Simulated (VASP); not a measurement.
# SmHf2H in VASP: notebook

The runs below take SmHf2H through relaxation of cell and atoms, single point, with PBE.

Everything below comes from runs of VASP 6.6.1. Logs are shortened: lines on timing, memory, paths and dates and some standing lists are left out, and cuts for length are marked.

**1. The cell of the first run**

It takes space group P4/mmm (No. 123, tetragonal). Conventional cell: a = 3.373 Å, b = 3.373 Å, c = 7.891 Å, α = 90.00°, β = 90.00°, γ = 90.00°. Within 4.4 Å of Sm (site symmetry 4/mmm) lie 8 Hf at 3.37 Å and 4 Sm at 3.37 Å and 2 H at 3.95 Å. Within 3.8 Å of Hf (site symmetry 4mm) lie 4 H at 2.85 Å and 5 Hf at 3.14 to 3.37 Å and 4 Sm at 3.37 Å. Within 4.0 Å of H (site symmetry 4/mmm) lie 8 Hf at 2.85 Å and 4 H at 3.37 Å and 2 Sm at 3.95 Å.

The cell was built from a structure type or drawn by symmetry, and may not be a known phase.

**2. Relaxation of cell and atoms, PBE**

File INCAR:

```
SYSTEM = SmHf2H
  PREC = Accurate
  ENCUT = 500
  EDIFF = 1E-7
  ISMEAR = 0
  SIGMA = 0.2
  LREAL = .FALSE.
  LASPH = .TRUE.
  NELM = 200
  ALGO = Normal
  ISIF = 3
  LWAVE = .FALSE.
  LCHARG = .FALSE.
  GGA = PE
  IBRION = 2
  NSW = 36
  EDIFFG = -0.08
  GGA_COMPAT = .FALSE.
  NELMIN = 4
  LMAXMIX = 6
```

File KPOINTS:

```
regular mesh
0
G
  6 6 3
  0 0 0
```

File POSCAR:

```
SmHf2H
1.0
    3.3734466700      0.0000000000      0.0000000000
    0.0000000000      3.3734466700      0.0000000000
    0.0000000000      0.0000000000      7.8911317100
Sm Hf H
1 2 1
Direct
    0.0000000000      0.0000000000      0.5000000000
    0.5000000000      0.5000000000      0.8013406400
    0.5000000000      0.5000000000      0.1986593600
    0.0000000000      0.0000000000      0.0000000000
```

Potentials or basis: VASP PAW PBE potentials, release 64 (Sm_3, Hf_pv, H), 4f in core.

The run is started by

```bash
cat potpaw_PBE.64/Sm_3/POTCAR potpaw_PBE.64/Hf_pv/POTCAR potpaw_PBE.64/H/POTCAR > POTCAR
mpirun -np 1 vasp_std > vasp.out
```

OUTCAR:

```text
SYSTEM = SmHf2H
   PREC = Accurate
   ENCUT = 500
   EDIFF = 1E-7
   ISMEAR = 0
   LREAL = .FALSE.
   LASPH = .TRUE.
   NELM = 200
   ISIF = 3
   GGA = PE
   IBRION = 2
   NSW = 36
   EDIFFG = -0.08
   NELMIN = 4

 ion  position               nearest neighbor table
   1  0.000  0.000  0.500-   2 3.37   3 3.37   2 3.37   3 3.37   2 3.37   3 3.37   2 3.37   3 3.37

   2  0.500  0.500  0.801-   3 3.14   1 3.37   1 3.37   1 3.37   1 3.37
   3  0.500  0.500  0.199-   2 3.14   1 3.37   1 3.37   1 3.37   1 3.37
   4  0.000  0.000  0.000-

  LATTYP: Found a simple tetragonal cell.
 ALAT       =     3.3734466700
 C/A-ratio  =     2.3391897018

  Lattice vectors:

 A1 = (   3.3734466700,   0.0000000000,   0.0000000000)
 A2 = (   0.0000000000,   3.3734466700,   0.0000000000)
 A3 = (   0.0000000000,   0.0000000000,   7.8911317100)

Analysis of symmetry for initial positions (statically):
=====================================================================
 Subroutine PRICEL returns:
 Original cell was already a primitive cell.

 Routine SETGRP: Setting up the symmetry group for a
 simple tetragonal supercell.

 Subroutine GETGRP returns: Found 16 space group operations
 (whereof 16 operations were pure point group operations)
 out of a pool of 16 trial point group operations.

The static configuration has the point symmetry D_4h.

Analysis of symmetry for dynamics (positions and initial velocities):
=====================================================================
 Subroutine PRICEL returns:
 Original cell was already a primitive cell.

 Routine SETGRP: Setting up the symmetry group for a
 simple tetragonal supercell.

 Subroutine GETGRP returns: Found 16 space group operations
 (whereof 16 operations were pure point group operations)
 out of a pool of 16 trial point group operations.

The dynamic configuration has the point symmetry D_4h.

 Subroutine INISYM returns: Found 16 space group operations
 (whereof 16 operations are pure point group operations),
 and found     1 'primitive' translations

----------------------------------------------------------------------------------------

                                     Primitive cell

  volume of cell :      89.8022

  direct lattice vectors                    reciprocal lattice vectors
     3.373446670  0.000000000  0.000000000     0.296432728  0.000000000  0.000000000
     0.000000000  3.373446670  0.000000000     0.000000000  0.296432728  0.000000000
     0.000000000  0.000000000  7.891131710     0.000000000  0.000000000  0.126724535

  length of vectors
     3.373446670  3.373446670  7.891131710     0.296432728  0.296432728  0.126724535

  position of ions in fractional coordinates (direct lattice)
[... 65 lines left out ...]
   ions per type =               1   2   1
   NGX,Y,Z   is equivalent  to a cutoff of  13.80, 13.80, 12.64 a.u.
   NGXF,Y,Z  is equivalent  to a cutoff of  27.60, 27.60, 25.28 a.u.
 SYSTEM =  SmHf2H
   PREC   = accura    normal or accurate (medium, high low for compatibility)
   ISTART =      0    job   : 0-new  1-cont  2-samecut
   ICHARG =      2    charge: 1-file 2-atom 10-const
   ISPIN  =      1    spin polarized calculation?
   LNONCOLLINEAR =      F non collinear calculations
   LSORBIT =      F    spin-orbit coupling
   LASPH  =      T    aspherical Exc in radial PAW
   ENCUT  =  500.0 eV  36.75 Ry    6.06 a.u.   6.15  6.15 14.39*2*pi/ulx,y,z
   NELM   =    200;   NELMIN=  4; NELMDL= -5     # of ELM steps
   EDIFF  = 0.1E-06   stopping-criterion for ELM
   LREAL  =      F    real-space projection
   EDIFFG = -.8E-01   stopping-criterion for IOM
   NSW    =     36    number of steps for IOM
   IBRION =      2    ionic relax: 0-MD 1-quasi-New 2-CG
   NFREE  =      1    steps in history (QN), initial steepest desc. (CG)
   ISIF   =      3    stress and relaxation
   ISYM   =      2    0-nonsym 1-usesym 2-fastsym
   POTIM  = 0.5000    time-step for ionic-motion
   TEBEG  =    0.0;   TEEND  =   0.0 temperature during run
   PSTRESS=    0.0 pullay stress
   NELECT =      32.0000    total number of electrons
   NUPDOWN=      -1.0000    fix difference up-down
   EMIN   =  10.00;   EMAX   =-10.00  energy-range for DOS
   EFERMI =   0.00;   METHOD = LEGACY
   ISMEAR =     0;   SIGMA  =   0.20  broadening in eV -4-tet -1-fermi 0-gaus
   EFERMI_NEDOS =   21; number of points for ismear=-14 and -15
   IALGO  =     38    algorithm
   IMIX   =      4    mixing-type and parameters
     AMIX     =   0.40;   BMIX     =  1.00
     AMIX_MAG =   1.60;   BMIX_MAG =  1.00
  volume/ion in A,a.u.               =      22.45       151.50
  Fermi-wavevector in a.u.,A,eV,Ry     =   1.160635  2.193283 18.328063  1.347075
  Thomas-Fermi vector in A             =   2.297216
   LORBIT       =      0    0 simple, 1 ext, 2 COOP (PROOUT), +10 PAW based schemes
   GGA     = PE    functional components
   LHFCALC =     F    Hartree Fock is set to
   AEXX    =    0.0000 exact exchange contribution
   IVDW    =     0    specifies the selected vdW correction
   LEPSILON=     F    determine dielectric tensor
   LRPA    =     F    only Hartree local field effects (RPA)
 conjugate gradient relaxation of ions
 non-spin polarized calculation
 Gauss-broadening in eV      SIGMA  =   0.20
  energy-cutoff  :      500.00
  volume of cell :       89.80
 maximum number of plane-waves:      2304
 NGX is ok and might be reduce to    28
   NGX = 13   NGY = 13   NGZ = 29

--------------------------------------- Ionic step        1  -------------------------------------------

 number of electron      32.0000001 magnetization

 Free energy of the ion-electron system (eV)
  ---------------------------------------------------
  ext. energy  EPLUGINS =         0.00000000
  ---------------------------------------------------
  free energy    TOTEN  =       -25.81213864 eV

  energy without entropy =      -25.73664306  energy(sigma->0) =      -25.77439085

 E-fermi :   3.4297     XC(G=0): -10.2472

 val. band max:        3.3969146600   @ k =   0.5000   0.5000   0.3333
 cond. band min:       3.4883001072   @ k =   0.5000   0.3333   0.3333
 fundamental gap:      0.0913854473
 Fermi energy:         3.4297351073

 k-point     1 :       0.0000    0.0000    0.0000
  band No.  band energies     occupation
      1     -37.0589      2.00000
      2     -27.8668      2.00000
      3     -27.6405      2.00000
      4     -27.6176      2.00000
      5     -27.6176      2.00000
      6     -27.5960      2.00000
[... 676 lines left out ...]
--------------------------------------- Ionic step        7  -------------------------------------------

 number of electron      32.0000003 magnetization

 Free energy of the ion-electron system (eV)
  ---------------------------------------------------
  ext. energy  EPLUGINS =         0.00000000
  ---------------------------------------------------
  free energy    TOTEN  =       -26.39235490 eV

  energy without entropy =      -26.32573396  energy(sigma->0) =      -26.35904443

 E-fermi :   4.1674     XC(G=0): -10.8492

 val. band max:        4.1212721982   @ k =   0.3333   0.1667   0.0000
 cond. band min:       4.1992704349   @ k =   0.3333   0.0000   0.0000
 fundamental gap:      0.0779982367
 Fermi energy:         4.1674490051

 k-point     1 :       0.0000    0.0000    0.0000
  band No.  band energies     occupation
      1     -36.4310      2.00000
      2     -26.8091      2.00000
      3     -26.2509      2.00000
      4     -26.2509      2.00000
      5     -26.2461      2.00000
      6     -26.1936      2.00000
[... 480 lines left out ...]
  FREE ENERGIE OF THE ION-ELECTRON SYSTEM (eV)
  ---------------------------------------------------
  free  energy   TOTEN  =       -26.3923548975 eV

  energy  without entropy=      -26.3257339629  energy(sigma->0) =      -26.35904443

 reached required accuracy - stopping structural energy minimisation
```

Wall time 1.8 min (1 thread of Intel Xeon 6975P-C (Granite Rapids), shared host); peak memory 0.23 GiB.

Results:

| Item | Value |
| --- | --- |
| Free energy | -26.3924 eV |
| Relaxed volume | 19.60 Å³/atom |
| Relaxed cell | a = 3.116 Å, b = 3.116 Å, c = 8.073 Å, α = 90.00°, β = 90.00°, γ = 90.00° |
| Space group after relaxing (to 0.1 Å) | P4/mmm (No. 123) |
| Energy gained by relaxing | 145.1 meV/atom |
| Ionic steps | 7 |
| Pressure after relaxing | -0.5 GPa |
| Largest force after relaxing | 0.006 eV/Å |
| Band gap on the k mesh | zero (bands 16 and 17 overlap by 1.31 eV) |

Forces in eV/Å, atoms in the order of the input:
```
Sm   0.000  0.000  0.000
Hf   0.000  0.000 -0.006
Hf   0.000  0.000  0.006
H    0.000  0.000  0.000
```

Stress tensor (GPa, compression positive):
```
-0.57  0.00  0.00
 0.00 -0.57  0.00
 0.00  0.00 -0.31
```

Step by step:
| step | energy change (eV) | largest force (eV/Å) | pressure (GPa) | volume (Å³) |
| --- | --- | --- | --- | --- |
| 1 | 0.0000 | 0.7810 | -7.25 | 89.80 |
| 2 | -0.4036 | 0.9739 | 1.52 | 77.20 |
| 3 | -0.4038 | 0.9773 | 1.74 | 76.98 |
| 4 | -0.5189 | 0.6119 | 1.15 | 77.04 |
| 5 | -0.5755 | 0.1677 | 0.80 | 77.04 |
| 6 | -0.5757 | 0.1343 | 0.79 | 77.04 |
| 7 | -0.5802 | 0.0059 | -0.49 | 78.40 |

Final structure:
```cif
data_structure
_symmetry_space_group_name_H-M 'P 1'
_symmetry_Int_Tables_number 1
_cell_length_a 3.1164
_cell_length_b 3.1164
_cell_length_c 8.0728
_cell_angle_alpha 90.000
_cell_angle_beta 90.000
_cell_angle_gamma 90.000
_cell_volume 78.40
loop_
_atom_site_label
_atom_site_type_symbol
_atom_site_fract_x
_atom_site_fract_y
_atom_site_fract_z
_atom_site_occupancy
Sm1 Sm 0.00000 0.00000 0.50000 1
Hf1 Hf 0.50000 0.50000 0.82371 1
Hf2 Hf 0.50000 0.50000 0.17629 1
H1 H 0.00000 0.00000 0.00000 1
```

Caveat: spin-orbit coupling is left out, which moves the levels of the heavy elements; the 4f electrons are frozen in the core, so they carry no moment and show no levels. Spin polarisation is off, so any magnetic state and its effect on volume and gap are missing.

**3. Single point, PBE**

This run uses another cell than the first one, of 21.35 Å³/atom.

File INCAR:

```
  PREC = Accurate
  ENCUT = 500
  EDIFF = 1E-6
  ISMEAR = 0
  SIGMA = 0.2
  LREAL = False
  LASPH = True
  NELM = 200
  ALGO = Normal
  ISIF = 2
  LWAVE = False
  LCHARG = True
  GGA = PE
  LELF = True
  LVHAR = True
  NBANDS = 24
  GGA_COMPAT = False
  LMAXMIX = 6
```

File KPOINTS:

```
Automatic mesh
0
Gamma
  5 5 5
```

File POSCAR:

```
SmHf2H
1.0
    4.0173870884      0.0000000000      0.0000000000
    0.0000000000      4.0173870884      0.0000000000
    0.0000000000      0.0000000000      5.2905352196
Sm Hf H
1 2 1
Direct
    0.0000000000      0.0000000000      0.0000000000
    0.0000000000      0.5000000000      0.5000000000
    0.5000000000      0.0000000000      0.5000000000
    0.5000000000      0.5000000000      0.0000000000
```

Potentials or basis: VASP PAW PBE potentials, release 64 (Sm_3, Hf_pv, H), 4f in core.

The run is started by

```bash
cat potpaw_PBE.64/Sm_3/POTCAR potpaw_PBE.64/Hf_pv/POTCAR potpaw_PBE.64/H/POTCAR > POTCAR
mpirun -np 1 vasp_std > vasp.out
```

Run time: 42 s. Hardware: 1 thread of Intel Xeon Platinum 8375C at 2.90GHz (Ice Lake), shared host; peak memory 0.2 GiB.

The run converged. Its results:

```yaml
Free_energy: -24.9477 eV
Pressure: 0.5 GPa
Band_gap_on_the_k_mesh: zero (bands 16 and 17 overlap by 1.34 eV)
```

Stress tensor (GPa, compression positive):
```
0.27 0.00 0.00
0.00 0.27 0.00
0.00 0.00 1.02
```

Levels at points of the mesh, in eV from the Fermi level:
```csv
k point,band 13,band 14,band 15,band 16,band 17,band 18,band 19,band 20
"(0.00, 0.00, 0.00)",-2.61,-1.47,-0.98,-0.97,-0.97,1.28,1.31,3.98
```

Caveat: spin-orbit coupling is left out, which moves the levels of the heavy elements; the 4f electrons are frozen in the core, so they carry no moment and show no levels. Spin polarisation is off, so any magnetic state and its effect on volume and gap are missing.

**4. Single point, PBE**

This run uses another cell than the first one, of 19.57 Å³/atom.

File INCAR:

```
  PREC = Accurate
  ENCUT = 500
  EDIFF = 1E-6
  ISMEAR = 0
  SIGMA = 0.2
  LREAL = F
  LASPH = T
  NELM = 200
  ALGO = Normal
  ISIF = 2
  LWAVE = F
  LCHARG = T
  GGA = PE
  LELF = T
  LVHAR = T
  NBANDS = 24
  GGA_COMPAT = F
  LMAXMIX = 6
```

File KPOINTS:

```
Automatic mesh
0
Gamma
  6 6 3
```

File POSCAR:

```
SmHf2H
1.0
    3.1190297246      0.0000000000      0.0000000000
    0.0000000000      3.1190297246      0.0000000000
    0.0000000000      0.0000000000      8.0466252980
Sm Hf H
1 2 1
Direct
    0.0000000000      0.0000000000      0.0000000000
    0.5000000000      0.5000000000      0.6774258099
    0.5000000000      0.5000000000      0.3225741901
    0.0000000000      0.0000000000      0.5000000000
```

The run is started by

```bash
cat potpaw_PBE.64/Sm_3/POTCAR potpaw_PBE.64/Hf_pv/POTCAR potpaw_PBE.64/H/POTCAR > POTCAR
mpirun -np 1 vasp_std > vasp.out
```

Wall time 38 s (1 thread of Intel Xeon Platinum 8375C at 2.90GHz (Ice Lake), shared host); peak memory 0.2 GiB.

Results (log left out):

- Free energy: -26.3894 eV
- Pressure: -0.4 GPa
- Largest force: 0.057 eV/Å
- Band gap on the k mesh: zero (bands 16 and 17 overlap by 1.36 eV)

Forces on the atoms (eV/Å):
```
Sm   0.000  0.000  0.000
Hf   0.000  0.000 -0.057
Hf   0.000  0.000  0.057
H    0.000  0.000  0.000
```

Stress tensor (GPa, compression positive):
```
-0.57  0.00  0.00
 0.00 -0.57  0.00
 0.00  0.00 -0.05
```

Levels at points of the mesh, in eV from the Fermi level:
| k point | band 14 | band 15 | band 16 | band 17 | band 18 | band 19 |
| --- | --- | --- | --- | --- | --- | --- |
| (0.00, 0.00, 0.00) | -1.55 | -1.54 | -0.52 | -0.06 | 1.09 | 1.58 |
| (0.50, 0.00, 0.00) | -1.85 | -0.16 | 0.35 | 0.40 | 0.55 | 2.34 |
| (0.50, 0.50, 0.00) | -1.11 | -1.11 | -1.02 | -1.02 | 1.06 | 1.20 |

Caveat: spin-orbit coupling is left out, which moves the levels of the heavy elements; the 4f electrons are frozen in the core, so they carry no moment and show no levels.

(Continued in part 2 of 2.)
